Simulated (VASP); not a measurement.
# InBiO2 (P4/mmm) in VASP: further runs, part 2 of 2

VASP 6.6.1.

## Step 4: Relaxation of cell and atoms, PBE

This run uses another cell than the first one, of 16.95 Å³/atom.

File INCAR:

```
SYSTEM = InBiO2
PREC = Accurate ; ENCUT = 600
EDIFF = 1E-7 ; ISMEAR = 0
SIGMA = 0.15 ; LREAL = .False.
LASPH = .True. ; NELM = 120
ALGO = Normal ; ISIF = 3
LWAVE = .False. ; LCHARG = .False.
GGA = PE ; IBRION = 2
NSW = 36 ; EDIFFG = -0.08
GGA_COMPAT = .False. ; NELMIN = 4
```

File KPOINTS:

```
Automatic mesh
0
Gamma
  3 3 4
  0 0 0
```

File POSCAR:

```
InBiO2
1.0
    4.2574602600      0.0000000000      0.0000000000
    0.0000000000      4.2574602600      0.0000000000
    0.0000000000      0.0000000000      3.7406115900
In Bi O
1 1 2
Direct
    0.5000000000      0.5000000000      0.0000000000
    0.0000000000      0.0000000000      0.0000000000
    0.0000000000      0.5000000000      0.5000000000
    0.5000000000      0.0000000000      0.5000000000
```

Potentials or basis: VASP PAW PBE potentials, release 64 (In_d, Bi_d, O).

On the command line:

```console
> cat potpaw_PBE.64/In_d/POTCAR potpaw_PBE.64/Bi_d/POTCAR potpaw_PBE.64/O/POTCAR > POTCAR
> mpirun -np 1 vasp_std > vasp.out
```

OUTCAR:

```text
SYSTEM = InBiO2
   PREC = Accurate
   ENCUT = 600
   EDIFF = 1E-7
   ISMEAR = 0
   LREAL = .False.
   LASPH = .True.
   NELM = 120
   ISIF = 3
   GGA = PE
   IBRION = 2
   NSW = 36
   EDIFFG = -0.08
   NELMIN = 4

 ion  position               nearest neighbor table
   1  0.500  0.500  0.000-   3 2.83   4 2.83   3 2.83   4 2.83   4 2.83   4 2.83   3 2.83   3 2.83
                             2 3.01   2 3.01   2 3.01   2 3.01
   2  0.000  0.000  0.000-   3 2.83   4 2.83   3 2.83   4 2.83   3 2.83   3 2.83   4 2.83   4 2.83
                             1 3.01   1 3.01   1 3.01   1 3.01
   3  0.000  0.500  0.500-   1 2.83   2 2.83   1 2.83   2 2.83   2 2.83   2 2.83   1 2.83   1 2.83

   4  0.500  0.000  0.500-   1 2.83   2 2.83   1 2.83   2 2.83   1 2.83   1 2.83   2 2.83   2 2.83

  LATTYP: Found a simple tetragonal cell.
 ALAT       =     4.2574602600
 C/A-ratio  =     0.8786016455

  Lattice vectors:

 A1 = (   4.2574602600,   0.0000000000,   0.0000000000)
 A2 = (   0.0000000000,   4.2574602600,   0.0000000000)
 A3 = (   0.0000000000,   0.0000000000,   3.7406115900)

Analysis of symmetry for initial positions (statically):
=====================================================================
 Subroutine PRICEL returns:
[... 151 lines left out ...]
--------------------------------------- Ionic step        1  -------------------------------------------

 number of electron      40.0000021 magnetization

 Free energy of the ion-electron system (eV)
  ---------------------------------------------------
  ext. energy  EPLUGINS =         0.00000000
  ---------------------------------------------------
  free energy    TOTEN  =       -17.11745170 eV

  energy without entropy =      -17.08872788  energy(sigma->0) =      -17.10308979

------------------------ aborting loop because EDIFF is reached ----------------------------------------

  FORCE on cell =-STRESS in cart. coord.  units (eV):
  Direction    XX          YY          ZZ          XY          YZ          ZX
  --------------------------------------------------------------------------------------
  -------------------------------------------------------------------------------------
  Total        1.2786780      1.2786780    -10.0524416      0.0000000     -0.0000000      0.0000000
  in kB       30.2153735     30.2153735   -237.5408581      0.0000000     -0.0000000      0.0000000
  external PRESSURE =     -59.0367037 kB  Pullay stress =       0.0000000 kB
[... 139 lines left out ...]
--------------------------------------- Ionic step        5  -------------------------------------------

 number of electron      39.9999979 magnetization

 Free energy of the ion-electron system (eV)
  ---------------------------------------------------
  ext. energy  EPLUGINS =         0.00000000
  ---------------------------------------------------
  free energy    TOTEN  =       -17.83788611 eV

  energy without entropy =      -17.80307563  energy(sigma->0) =      -17.82048087

 E-fermi :   8.1691     XC(G=0): -11.2976

 val. band max:        8.0348369964   @ k =   0.3333   0.3333   0.2500
 cond. band min:       8.1780601343   @ k =   0.3333   0.3333   0.0000
 fundamental gap:      0.1432231380
 Fermi energy:         8.1690501558

 k-point     1 :       0.0000    0.0000    0.0000
  band No.  band energies     occupation
      1     -15.8385      2.00000
      2     -15.6501      2.00000
      3     -15.6300      2.00000
      4     -15.5742      2.00000
      5     -15.5742      2.00000
      6     -10.1084      2.00000
[... 263 lines left out ...]
  FREE ENERGIE OF THE ION-ELECTRON SYSTEM (eV)
  ---------------------------------------------------
  free  energy   TOTEN  =       -17.8378861074 eV

  energy  without entropy=      -17.8030756257  energy(sigma->0) =      -17.82048087

 reached required accuracy - stopping structural energy minimisation
```

It took 74 s on 1 thread of Intel Xeon (Emerald Rapids), shared host; peak memory 0.21 GiB.

What came out:

```
Free energy                           : -17.8379 eV
Relaxed volume                        : 15.73 Å³/atom
Relaxed cell                          : a = 4.387 Å, b = 4.387 Å, c = 3.270 Å, α = 90.00°, β = 90.00°, γ = 90.00°
Space group after relaxing (to 0.1 Å) : P4/mmm (No. 123)
Energy gained by relaxing             : 180.1 meV/atom
Ionic steps                           : 5
Pressure after relaxing               : -0.2 GPa
Band gap on the k mesh                : zero (bands 20 and 21 overlap by 0.75 eV)
```

Stress tensor (GPa, compression positive):
```
-0.01  0.00  0.00
 0.00 -0.01  0.00
 0.00  0.00 -0.64
```

Step by step:
```
step  energy change (eV)  largest force (eV/Å)  pressure (GPa)  volume (Å³)
   1              0.0000                0.0000           -5.90        67.80
   2             -0.6994                0.0000            2.37        61.43
   3             -0.7003                0.0000            2.80        61.21
   4             -0.7190                0.0000           -0.97        63.41
   5             -0.7204                0.0000           -0.22        62.93
```

Final structure:
```cif
data_structure
_symmetry_space_group_name_H-M 'P 1'
_symmetry_Int_Tables_number 1
_cell_length_a 4.3869
_cell_length_b 4.3869
_cell_length_c 3.2700
_cell_angle_alpha 90.000
_cell_angle_beta 90.000
_cell_angle_gamma 90.000
_cell_volume 62.93
loop_
_atom_site_label
_atom_site_type_symbol
_atom_site_fract_x
_atom_site_fract_y
_atom_site_fract_z
_atom_site_occupancy
In1 In 0.50000 0.50000 0.00000 1
Bi1 Bi 0.00000 0.00000 0.00000 1
O1 O 0.00000 0.50000 0.50000 1
O2 O 0.50000 0.00000 0.50000 1
```

Caveat: the k points lie up to 0.48 Å⁻¹ apart in the final cell, too coarse for converged energies and pressures of a metal; spin-orbit coupling is left out, which moves the levels of the heavy elements.

## Step 5: Summary

| cell | k mesh | gap on the mesh (eV) | pressure (GPa) | relaxed volume (Å³/atom) |
| --- | --- | --- | --- | --- |
| relaxed from a = 4.551, b = 4.551, c = 4.808 Å, 4 atoms, atomic positions A | 3 × 3 × 3 | 0.35 | 0.2 | 28.53 |
| relaxed from a = 3.708, b = 3.708, c = 5.240 Å, 4 atoms, atomic positions B | 4 × 4 × 3 | none | 0.0 | 16.80 |
| relaxed from a = 4.257, b = 4.257, c = 3.741 Å, 4 atoms, atomic positions C | 3 × 3 × 4 | none | -0.2 | 15.73 |

Alike in all rows: task relaxation of cell and atoms; level PBE; potentials or basis VASP PAW PBE potentials, release 64 (In_d, Bi_d, O); no spin polarisation; cutoff (eV) 600; smearing gaussian 0.15 eV.

Caveats: all runs use coarse meshes; spin-orbit coupling is left out, which moves the levels of the heavy elements; a cell axis changed by over 15 % at a fixed basis, so the end point is rough (at least some runs).

Absolute energies hang on the potentials; compare differences alone.

The gap in the log of VASP goes by the Fermi energy; the results here count the filled bands.